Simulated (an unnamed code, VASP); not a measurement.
# Two plane-wave programs on Ta6N8O

```
O N Ta
1.0
     0.00000    4.41573    4.41573
     4.41573    0.00000    4.41573
     4.41573    4.41573    0.00000
O N Ta
1 8 6
Direct
  0.35120 0.35183 0.37938
  0.98856 0.98733 0.00571
  0.98692 0.98559 0.48817
  0.97497 0.51382 0.99086
  0.93867 0.51722 0.50742
  0.51547 0.97352 0.99066
  0.51916 0.93820 0.50666
  0.50959 0.50858 0.94449
  0.50971 0.50857 0.50482
  0.24923 0.73064 0.24089
  0.24900 0.75256 0.73682
  0.72961 0.24726 0.24244
  0.75139 0.24630 0.73888
  0.74039 0.73646 0.24227
  0.74136 0.73728 0.75273
```

Alike in both runs: task single point; functional r2SCAN; k mesh 4 × 4 × 4; occupations methfessel-paxton of order 1, width 0.1 eV; no spin polarisation.

```csv
,VASP,unnamed code
version,VASP 6.6.1,unnamed code
potentials or method,"VASP PAW PBE potentials, release 64 (O, N, Ta_pv), cutoff 580 eV",plane-wave PAW DFT
valence electrons in the cell,112,124
```

The unnamed code gave:

```
rms of the force components (eV/Å) : 0.187
```

Task: Which values does VASP return?

Result: rms of the force components (eV/Å): 0.129.

VASP's potentials were made for PBE, not for r2SCAN. VASP's potentials hold 112 valence electrons a cell and the unnamed code's 124, so a difference there can come from the potentials and not from the codes.

Neither program's run includes spin-orbit coupling.

How long it took:

- unnamed code: 9.6 s of wall time on 8 threads of an Intel Xeon Platinum 8488C (Sapphire Rapids), started by `dft run input.yaml --threads 8 --pin off --max-ram 19783MiB --backend cpu --events-out ev --progress --plain --runs-dir out`.

Each time is that of a single run on a host shared with other jobs, which can slow it. A run may also have computed things that aren't shown. The unnamed code was a development build. These times show the scale of the cost.
